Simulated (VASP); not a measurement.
# Sc (Im-3m) in VASP: a series of runs

The runs below take Sc through single point, with PBE.

Program: VASP 6.6.1. These are calculated values, not measurements. Logs are shortened: lines on timing, memory, paths and dates and some standing lists are left out, and cuts for length are marked.

## 1. The cell of the first run

The structure is cubic, space group Im-3m (No. 229). Conventional cell: a = 3.628 Å, b = 3.628 Å, c = 3.628 Å, α = 90.00°, β = 90.00°, γ = 90.00°. Within 4.1 Å of Sc (site symmetry m-3m) lie 14 Sc at 3.14 to 3.63 Å.

## 2. Single point, PBE (volume scaled by 0.96)

File INCAR:

```
SYSTEM = Sc
PREC = Accurate
ENCUT = 500
EDIFF = 1E-6
ISMEAR = -1
SIGMA = 0.05
LREAL = .False.
LASPH = .True.
NELM = 120
ALGO = Normal
ISIF = 2
LWAVE = .False.
LCHARG = .True.
GGA = PE
LELF = .True.
LVHAR = .True.
NBANDS = 12
GGA_COMPAT = .False.
```

File KPOINTS:

```
regular mesh
0
Gamma
  13 13 13
  0 0 0
```

File POSCAR:

```
Sc
1.0
   -1.8138743992      1.8138743992      1.8138743992
    1.8138743992     -1.8138743992      1.8138743992
    1.8138743992      1.8138743992     -1.8138743992
Sc
1
Direct
    0.0000000000      0.0000000000      0.0000000000
```

Potentials or basis: VASP PAW PBE potentials, release 64 (Sc_sv).

On the command line:

```console
> cat potpaw_PBE.64/Sc_sv/POTCAR > POTCAR
> mpirun -np 1 vasp_std > vasp.out
```

OUTCAR:

```text
SYSTEM = Sc
   PREC = Accurate
   ENCUT = 500
   EDIFF = 1E-6
   ISMEAR = -1
   LREAL = .False.
   LASPH = .True.
   NELM = 120
   ISIF = 2
   GGA = PE

 ion  position               nearest neighbor table
   1  0.000  0.000  0.000-

  LATTYP: Found a body centered cubic cell.
 ALAT       =     3.6277487984

  Lattice vectors:

 A1 = (  -1.8138743992,   1.8138743992,   1.8138743992)
 A2 = (   1.8138743992,  -1.8138743992,   1.8138743992)
 A3 = (   1.8138743992,   1.8138743992,  -1.8138743992)

Analysis of symmetry for initial positions (statically):
=====================================================================
 Subroutine PRICEL returns:
 Original cell was already a primitive cell.

 Routine SETGRP: Setting up the symmetry group for a
 body centered cubic supercell.

 Subroutine GETGRP returns: Found 48 space group operations
 (whereof 48 operations were pure point group operations)
 out of a pool of 48 trial point group operations.

The static configuration has the point symmetry O_h .

Analysis of symmetry for dynamics (positions and initial velocities):
=====================================================================
 Subroutine PRICEL returns:
 Original cell was already a primitive cell.

 Routine SETGRP: Setting up the symmetry group for a
 body centered cubic supercell.

 Subroutine GETGRP returns: Found 48 space group operations
 (whereof 48 operations were pure point group operations)
 out of a pool of 48 trial point group operations.

The dynamic configuration has the point symmetry O_h .

 Subroutine INISYM returns: Found 48 space group operations
 (whereof 48 operations are pure point group operations),
 and found     1 'primitive' translations

----------------------------------------------------------------------------------------

                                     Primitive cell

  volume of cell :      23.8716

  direct lattice vectors                    reciprocal lattice vectors
    -1.813874399  1.813874399  1.813874399     0.000000000  0.275653044  0.275653044
     1.813874399 -1.813874399  1.813874399     0.275653044  0.000000000  0.275653044
     1.813874399  1.813874399 -1.813874399     0.275653044  0.275653044  0.000000000

  length of vectors
     3.141722618  3.141722618  3.141722618     0.389832274  0.389832274  0.389832274

[... 77 lines left out ...]
   NELM   =    120;   NELMIN=  2; NELMDL= -5     # of ELM steps
   EDIFF  = 0.1E-05   stopping-criterion for ELM
   LREAL  =      F    real-space projection
   EDIFFG = 0.1E-04   stopping-criterion for IOM
   NSW    =      0    number of steps for IOM
   IBRION =     -1    ionic relax: 0-MD 1-quasi-New 2-CG
   NFREE  =      0    steps in history (QN), initial steepest desc. (CG)
   ISIF   =      2    stress and relaxation
   ISYM   =      2    0-nonsym 1-usesym 2-fastsym
   POTIM  = 0.5000    time-step for ionic-motion
   TEBEG  =    0.0;   TEEND  =   0.0 temperature during run
   PSTRESS=    0.0 pullay stress
   NELECT =      11.0000    total number of electrons
   NUPDOWN=      -1.0000    fix difference up-down
   EMIN   =  10.00;   EMAX   =-10.00  energy-range for DOS
   EFERMI =   0.00;   METHOD = LEGACY
   ISMEAR =    -1;   SIGMA  =   0.05  broadening in eV -4-tet -1-fermi 0-gaus
   EFERMI_NEDOS =   21; number of points for ismear=-14 and -15
   IALGO  =     38    algorithm
   IMIX   =      4    mixing-type and parameters
     AMIX     =   0.40;   BMIX     =  1.00
     AMIX_MAG =   1.60;   BMIX_MAG =  1.00
  volume/ion in A,a.u.               =      23.87       161.09
  Fermi-wavevector in a.u.,A,eV,Ry     =   1.264480  2.389520 21.754475  1.598909
  Thomas-Fermi vector in A             =   2.397783
   LORBIT       =      0    0 simple, 1 ext, 2 COOP (PROOUT), +10 PAW based schemes
   GGA     = PE    functional components
   LHFCALC =     F    Hartree Fock is set to
   AEXX    =    0.0000 exact exchange contribution
   IVDW    =     0    specifies the selected vdW correction
   LEPSILON=     F    determine dielectric tensor
   LRPA    =     F    only Hartree local field effects (RPA)
 non-spin polarized calculation
  energy-cutoff  :      500.00
  volume of cell :       23.87
 maximum number of plane-waves:       617
   NGX = 11   NGY = 11   NGZ = 11

 number of electron      11.0000004 magnetization

 Free energy of the ion-electron system (eV)
  ---------------------------------------------------
  ext. energy  EPLUGINS =         0.00000000
  ---------------------------------------------------
  free energy    TOTEN  =        -6.14754441 eV

  energy without entropy =       -6.12708007  energy(sigma->0) =       -6.13731224

 E-fermi :   3.9922     XC(G=0): -10.0107

 val. band max:        3.9828339697   @ k =   0.2308   0.1538   0.1538
 cond. band min:       3.9996363687   @ k =   0.3077   0.1538   0.0769
 fundamental gap:      0.0168023991
 Fermi energy:         3.9922287021

 k-point     1 :       0.0000    0.0000    0.0000
  band No.  band energies     occupation
      1     -45.5223      2.00000
      2     -23.9110      2.00000
      3     -23.9110      2.00000
      4     -23.9110      2.00000
      5      -1.3141      2.00000
      6       5.4810      0.00000
      7       5.4810      0.00000
      8       5.4810      0.00000
      9       6.9419      0.00000
     10       6.9419      0.00000
     11      18.2999      0.00000
     12      18.2999      0.00000
[... 331 lines left out ...]
 k-point    24 :       0.2308    0.0769    0.0769
  band No.  band energies     occupation
      1     -45.4697      2.00000
      2     -24.2217      2.00000
      3     -24.0048      2.00000
      4     -23.9340      2.00000
      5       1.1770      2.00000
      6       4.3855      0.00077
      7       4.4568      0.00018
      8       6.8611      0.00000
      9       7.1084      0.00000
     10       7.5702      0.00000
     11      13.9457      0.00000
     12      15.4996      0.00000

 [... further k-points ...]
[... 5 lines left out ...]
  --------------------------------------------------------------------------------------
  -------------------------------------------------------------------------------------
  Total        0.3518451      0.3518451      0.3518451     -0.0000000      0.0000000      0.0000000
  in kB       23.6145944     23.6145944     23.6145944     -0.0000000      0.0000000      0.0000000
  external PRESSURE =      23.6145944 kB  Pullay stress =       0.0000000 kB

 VOLUME and BASIS-vectors are now :
 -----------------------------------------------------------------------------
  energy-cutoff  :      500.00
  volume of cell :       23.87
      direct lattice vectors                 reciprocal lattice vectors
    -1.813874399  1.813874399  1.813874399     0.000000000  0.275653044  0.275653044
     1.813874399 -1.813874399  1.813874399     0.275653044  0.000000000  0.275653044
     1.813874399  1.813874399 -1.813874399     0.275653044  0.275653044  0.000000000

 POSITION                                       TOTAL-FORCE (eV/Angst)
 -----------------------------------------------------------------------------------
      0.00000      0.00000      0.00000        -0.000000     -0.000000      0.000000
 -----------------------------------------------------------------------------------
    total drift:                                0.000000      0.000000      0.000000

  FREE ENERGIE OF THE ION-ELECTRON SYSTEM (eV)
  ---------------------------------------------------
  free  energy   TOTEN  =        -6.1475444063 eV

  energy  without entropy=       -6.1270800653  energy(sigma->0) =       -6.13731224
```

OSZICAR:

```text
N       E                     dE             d eps       ncg     rms          rms(c)
DAV:   1     0.715793498642E+02    0.71579E+02   -0.49537E+03  2024   0.871E+02
DAV:   2    -0.552602904922E+01   -0.77105E+02   -0.75716E+02  2016   0.277E+02
DAV:   3    -0.685267022017E+01   -0.13266E+01   -0.12990E+01  2656   0.480E+01
DAV:   4    -0.687220254342E+01   -0.19532E-01   -0.19519E-01  2476   0.472E+00
DAV:   5    -0.687253044574E+01   -0.32790E-03   -0.32790E-03  2684   0.586E-01    0.547E+00
DAV:   6    -0.623246151760E+01    0.64007E+00   -0.90034E-01  3028   0.141E+01    0.163E+00
DAV:   7    -0.615326427565E+01    0.79197E-01   -0.18458E-01  3116   0.581E+00    0.609E-01
DAV:   8    -0.614831008866E+01    0.49542E-02   -0.15835E-02  2228   0.187E+00    0.189E-01
DAV:   9    -0.614754572074E+01    0.76437E-03   -0.26369E-03  2844   0.765E-01    0.253E-02
DAV:  10    -0.614754570590E+01    0.14840E-07   -0.61322E-05  3092   0.970E-02    0.903E-03
DAV:  11    -0.614754408103E+01    0.16249E-05   -0.48656E-06  3044   0.321E-02    0.872E-04
DAV:  12    -0.614754440627E+01   -0.32524E-06   -0.34836E-08  1068   0.194E-03
   1 F= -.61475444E+01 E0= -.61373122E+01  d E =-.204643E-01
```

Wall time 14 s (1 thread of Intel Xeon 6975P-C (Granite Rapids), shared host); peak memory 0.14 GiB.

Results:

```
Free energy : -6.1475 eV
Pressure    : 2.4 GPa
```

Caveat: the cell differs from its parent crystal (volume scaled by 0.96).

## 3. Single point, PBE

This run uses another cell than the first one, of 24.87 Å³/atom, 1.042 times its volume.

File INCAR:

```
SYSTEM = Sc
PREC     = Accurate       ! precision mode
ENCUT    = 500            ! plane-wave cutoff, eV
EDIFF    = 1E-6           ! SCF threshold, eV
ISMEAR   = -1             ! smearing method
SIGMA    = 0.05           ! smearing width, eV
LREAL    = .False.        ! projectors in reciprocal space
LASPH    = .True.         ! aspherical terms in the spheres
NELM     = 120            ! most SCF steps
ALGO     = Normal         ! electronic algorithm
ISIF     = 2              ! what is computed and relaxed
LWAVE    = .False.        ! write WAVECAR
LCHARG   = .False.        ! write CHGCAR
GGA      = PE             ! functional
NBANDS   = 12             ! bands
GGA_COMPAT= .False.
```

KPOINTS is that of step 2.

File POSCAR:

```
Sc
1.0
   -1.8387250818      1.8387250818      1.8387250818
    1.8387250818     -1.8387250818      1.8387250818
    1.8387250818      1.8387250818     -1.8387250818
Sc
1
Direct
    0.0000000000      0.0000000000      0.0000000000
```

Potentials or basis: VASP PAW PBE potentials, release 64 (Sc_sv).

On the command line:

```console
> cat potpaw_PBE.64/Sc_sv/POTCAR > POTCAR
> mpirun -np 1 vasp_std > vasp.out
```

It used 7.1 s of CPU time on 1 thread of Intel(R) Xeon(R) 6975P-C (Granite Rapids) (shared host).

The run converged. Its results:

| Property | Result |
| --- | --- |
| Free energy | -6.1552 eV |
| Pressure | 0.0 GPa |

Levels at points of the mesh, in eV from the Fermi level:
| k point | band 1 | band 2 | band 3 | band 4 | band 5 | band 6 | band 7 | band 8 | band 9 | band 10 |
| --- | --- | --- | --- | --- | --- | --- | --- | --- | --- | --- |
| (0.00, 0.00, 0.00) | -49.62 | -28.03 | -28.03 | -28.03 | -5.22 | 1.44 | 1.44 | 1.44 | 2.83 | 2.83 |
